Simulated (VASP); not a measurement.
# W8O in VASP: single point with PBE

Aim: the single point of W8O with PBE.

Everything below comes from runs of VASP 6.6.1. Logs are shortened: lines on timing, memory, paths and dates and some standing lists are left out, and cuts for length are marked.

## Step 1: The cell of the first run

The cell holds a slab with vacuum, 9 atoms: a = 5.514 Å, b = 2.757 Å, c = 25.753 Å, α = 90.00°, β = 90.00°, γ = 109.47°.

## Step 2: Single point, PBE

INCAR reads:

```
  ALGO = Normal
  DIPOL = 0.5 0.5 0.481
  EDIFF = 1E-6
  ENCUT = 520
  GGA = PE
  GGA_COMPAT = False
  IDIPOL = 3
  ISIF = 2
  ISMEAR = 0
  LASPH = True
  LCHARG = True
  LDIPOL = True
  LELF = True
  LREAL = False
  LVACPOTAV = True
  LVHAR = True
  LWAVE = False
  NBANDS = 69
  NELM = 120
  NELMDL = -8
  PREC = Accurate
  SIGMA = 0.1
```

KPOINTS reads:

```
k-points
0
Gamma
  6 11 1
```

POSCAR reads:

```
W8O
1.0
    5.5140796780      0.0000000000      0.0000000000
   -0.9190132797      2.5993620882      0.0000000000
    0.0000000000      0.0000000000     25.7533408060
W O
8 1
Direct
    0.2500000000      0.5000000000      0.3300542661
    0.7500000000      0.5000000000      0.3300542661
    0.5000000000      0.0000000000      0.4174648130
    0.0000000000      0.0000000000      0.4174648130
    0.7500000000      0.5000000000      0.5036362204
    0.2500000000      0.5000000000      0.5063196483
   -0.0090373956     -0.0486544635      0.5914847068
    0.5090373956      0.0486544635      0.5914847068
    0.2500000000      1.0000000000      0.6439520438
```

Potentials or basis: VASP PAW PBE potentials, release 64 (W_sv, O).

Run with:

```
cat potpaw_PBE.64/W_sv/POTCAR potpaw_PBE.64/O/POTCAR > POTCAR
mpirun -np 1 vasp_std > vasp.out
```

OUTCAR:

```text
EDIFF = 1E-6
   ENCUT = 520
   GGA = PE
   ISIF = 2
   ISMEAR = 0
   LASPH = True
   LREAL = False
   NELM = 120
   NELMDL = -8
   PREC = Accurate

 ion  position               nearest neighbor table
   1  0.250  0.500  0.330-   2 2.76   2 2.76   4 2.76   3 2.76   2 3.18   2 3.18   3 3.18   4 3.18

   2  0.750  0.500  0.330-   1 2.76   1 2.76   3 2.76   4 2.76   1 3.18   1 3.18   3 3.18   4 3.18

   3  0.500  0.000  0.417-   5 2.73   4 2.76   4 2.76   1 2.76   2 2.76   6 2.79   5 3.16   4 3.18
                             4 3.18   1 3.18   2 3.18   6 3.21
   4  0.000  0.000  0.417-   5 2.73   3 2.76   3 2.76   1 2.76   2 2.76   6 2.79   5 3.16   3 3.18
                             3 3.18   2 3.18   1 3.18   6 3.21
   5  0.750  0.500  0.504-   8 2.71   7 2.71   4 2.73   3 2.73   6 2.76   6 2.76   4 3.16   3 3.16
                             6 3.18   6 3.18   8 3.24   7 3.24
   6  0.250  0.500  0.506-   5 2.76   5 2.76   7 2.77   8 2.77   3 2.79   4 2.79   7 3.10   8 3.10
                             5 3.18   5 3.18   4 3.21   3 3.21
   7  0.991  0.951  0.591-   9 1.94   5 2.71   8 2.76   6 2.77   8 2.78   8 2.97   6 3.10   5 3.24
                             8 3.40
   8  0.509  0.049  0.591-   9 1.94   5 2.71   7 2.76   6 2.77   7 2.78   7 2.97   6 3.10   5 3.24
                             7 3.40
   9  0.250  0.000  0.644-   7 1.94   8 1.94

  Warning from LATTYP: Monoclinic adjustment (A1->A3, A2->A1, A3->A2)!
  Warning from LATTYP: Got some problem with cell dimensions!
  Tried to take original basis but could not verify dimensions!
  LATTYP: Found a simple monoclinic cell.
 ALAT       =     2.7570398390
 B/A-ratio  =     9.3409389453
 C/A-ratio  =     1.9148542155
 COS(beta)  =    -0.1740776559

  Lattice vectors:

 A1 = (  -0.9190132797,   2.5993620882,   0.0000000000)
 A2 = (   0.0000000000,   0.0000000000, -25.7533408060)
 A3 = (  -4.5950663983,  -2.5993620882,   0.0000000000)

Analysis of symmetry for initial positions (statically):
=====================================================================
 Subroutine PRICEL returns:
 Original cell was already a primitive cell.

 Routine SETGRP: Setting up the symmetry group for a
 simple monoclinic supercell.

 Subroutine GETGRP returns: Found  2 space group operations
 (whereof  1 operations were pure point group operations)
 out of a pool of  4 trial point group operations.

The static configuration has the point symmetry C_1 .
 The point group associated with its full space group is C_2 .

Analysis of symmetry for dynamics (positions and initial velocities):
=====================================================================
 Subroutine PRICEL returns:
 Original cell was already a primitive cell.

 Routine SETGRP: Setting up the symmetry group for a
 simple monoclinic supercell.
[... 137 lines left out ...]
   IALGO  =     38    algorithm
   IMIX   =      4    mixing-type and parameters
     AMIX     =   0.40;   BMIX     =  1.00
     AMIX_MAG =   1.60;   BMIX_MAG =  1.00
  volume/ion in A,a.u.               =      41.01       276.78
  Fermi-wavevector in a.u.,A,eV,Ry     =   1.119380  2.115322 17.048270  1.253013
  Thomas-Fermi vector in A             =   2.256019
   LORBIT       =      0    0 simple, 1 ext, 2 COOP (PROOUT), +10 PAW based schemes
   GGA     = PE    functional components
   LHFCALC =     F    Hartree Fock is set to
   AEXX    =    0.0000 exact exchange contribution
   IVDW    =     0    specifies the selected vdW correction
   LEPSILON=     F    determine dielectric tensor
   LRPA    =     F    only Hartree local field effects (RPA)
 non-spin polarized calculation
 Gauss-broadening in eV      SIGMA  =   0.10
  energy-cutoff  :      520.00
  volume of cell :      369.12
 maximum number of plane-waves:      9982
 NGX is ok and might be reduce to    42

 dipolmoment           0.000000      0.000000     -1.535174 electrons x Angstroem

 number of electron     118.0000003 magnetization

 dipolmoment           0.000000      0.000000      0.046833 electrons x Angstroem

 Free energy of the ion-electron system (eV)
  ---------------------------------------------------
  ext. energy  EPLUGINS =         0.00000000
  ---------------------------------------------------
  free energy    TOTEN  =      -106.31262547 eV

  energy without entropy =     -106.28985809  energy(sigma->0) =     -106.30124178

 E-fermi :   0.7444     XC(G=0):  -5.7039

 val. band max:        0.7428502648   @ k =  -0.3333   0.2727   0.0000
 cond. band min:       0.7499015433   @ k =  -0.3333   0.1818   0.0000
 fundamental gap:      0.0070512785
 Fermi energy:         0.7443699497

 k-point     1 :       0.0000    0.0000    0.0000
  band No.  band energies     occupation
      1     -73.7102      2.00000
      2     -73.6423      2.00000
      3     -73.4431      2.00000
      4     -73.3888      2.00000
      5     -73.3582      2.00000
      6     -73.2944      2.00000
[... 1717 lines left out ...]
     68       3.1424      0.00000
     69       3.4122      0.00000

 [... further k-points ...]

------------------------ aborting loop because EDIFF is reached ----------------------------------------

  FORCE on cell =-STRESS in cart. coord.  units (eV):
  Direction    XX          YY          ZZ          XY          YZ          ZX
  --------------------------------------------------------------------------------------
  -------------------------------------------------------------------------------------
  Total       -4.2879467     -6.4364143     -2.1594249     -0.3190887      0.0000000      0.0000000
  in kB      -18.6117224    -27.9370910     -9.3729285     -1.3849962      0.0000000      0.0000000
  external PRESSURE =     -18.6405806 kB  Pullay stress =       0.0000000 kB

 VOLUME and BASIS-vectors are now :
 -----------------------------------------------------------------------------
  energy-cutoff  :      520.00
  volume of cell :      369.12
      direct lattice vectors                 reciprocal lattice vectors
     5.514079678  0.000000000  0.000000000     0.181353926  0.064118296  0.000000000
    -0.919013280  2.599362088  0.000000000     0.000000000  0.384709773  0.000000000
     0.000000000  0.000000000 25.753340806     0.000000000  0.000000000  0.038829914

 POSITION                                       TOTAL-FORCE (eV/Angst)
 -----------------------------------------------------------------------------------
      0.91901      1.29968      8.50000         0.000000      0.000000      0.604237
      3.67605      1.29968      8.50000         0.000000      0.000000      0.604430
      2.75704      0.00000     10.75111        -0.126428      0.034741     -0.646983
      0.00000      0.00000     10.75111         0.126428     -0.034741     -0.646983
      3.67605      1.29968     12.97032         0.000000      0.000000      0.019184
      0.91901      1.29968     13.03942         0.000000      0.000000      0.008581
      4.58995      2.47289     15.23271        -0.150342     -0.012491     -0.105249
      2.76216      0.12647     15.23271         0.150342      0.012491     -0.105249
      1.37852      0.00000     16.58392         0.000000      0.000000      0.268033
 -----------------------------------------------------------------------------------
    total drift:                               -0.000000     -0.000000      0.001168

  FREE ENERGIE OF THE ION-ELECTRON SYSTEM (eV)
  ---------------------------------------------------
  free  energy   TOTEN  =      -106.3126254721 eV

  energy  without entropy=     -106.2898580928  energy(sigma->0) =     -106.30124178

 vacuum level on the upper side and lower side of the slab         6.327         5.736
```

OSZICAR:

```text
N       E                     dE             d eps       ncg     rms          rms(c)
DAV:   1     0.151534248543E+04    0.15153E+04   -0.73677E+04  5820   0.165E+03
DAV:   2    -0.339254244139E+02   -0.15493E+04   -0.15247E+04  5315   0.521E+02
DAV:   3    -0.110266412119E+03   -0.76341E+02   -0.74430E+02  5734   0.114E+02
[... 27 lines left out ...]
DAV:  31    -0.106312620054E+03   -0.28856E-05   -0.16884E-07  2891   0.206E-03    0.714E-04
DAV:  32    -0.106312622356E+03   -0.23022E-05   -0.14671E-07  2887   0.165E-03    0.956E-04
DAV:  33    -0.106312623444E+03   -0.10878E-05   -0.32414E-08  2781   0.789E-04    0.470E-04
DAV:  34    -0.106312624669E+03   -0.12248E-05   -0.34830E-08  2805   0.561E-04    0.305E-04
DAV:  35    -0.106312625472E+03   -0.80302E-06   -0.27303E-08  2789   0.573E-04
   1 F= -.10631263E+03 E0= -.10630124E+03  d E =-.227674E-01
```

stdout:

```text
POSCAR found type information on POSCAR W O
 POSCAR found :  2 types and       9 ions
 scaLAPACK will be used
 LDA part: xc-table for (Slater+PW92), standard interpolation
 POSCAR, INCAR and KPOINTS ok, starting setup
 FFT: planning ... GRIDC
 FFT: planning ... GRID_SOFT
 FFT: planning ... GRID
 WAVECAR not read
 entering main loop
 -----------------------------------------------------------------------------
|                                                                             |
|           W    W    AA    RRRRR   N    N  II  N    N   GGGG   !!!           |
|           W    W   A  A   R    R  NN   N  II  NN   N  G    G  !!!           |
|           W    W  A    A  R    R  N N  N  II  N N  N  G       !!!           |
|           W WW W  AAAAAA  RRRRR   N  N N  II  N  N N  G  GGG   !            |
|           WW  WW  A    A  R   R   N   NN  II  N   NN  G    G                |
|           W    W  A    A  R    R  N    N  II  N    N   GGGG   !!!           |
|                                                                             |
|     Did not find any points to average over, which means that no vacuum     |
|     field-free region was found. Please increase the size of  your cell     |
|     in the dimension of the dipole correction to obtain accurate            |
|     workfunction values.                                                    |
|                                                                             |
 -----------------------------------------------------------------------------
```

Wall time 67 min (1 thread of Oxide Virtual Turin-like, shared host); peak memory 0.84 GiB.

Results:

- Free energy: -106.3126 eV
- Largest force: 0.660 eV/Å
- Band gap on the k mesh: zero (bands 59 and 60 overlap by 1.56 eV)

Forces in eV/Å, atoms in the order of the input:
```
W    0.000  0.000  0.604
W    0.000  0.000  0.604
W   -0.126  0.035 -0.647
W    0.126 -0.035 -0.647
W    0.000  0.000  0.019
W    0.000  0.000  0.009
W   -0.150 -0.012 -0.105
W    0.150  0.012 -0.105
O    0.000  0.000  0.268
```

Caveat: spin-orbit coupling is left out, which moves the levels of the heavy elements.
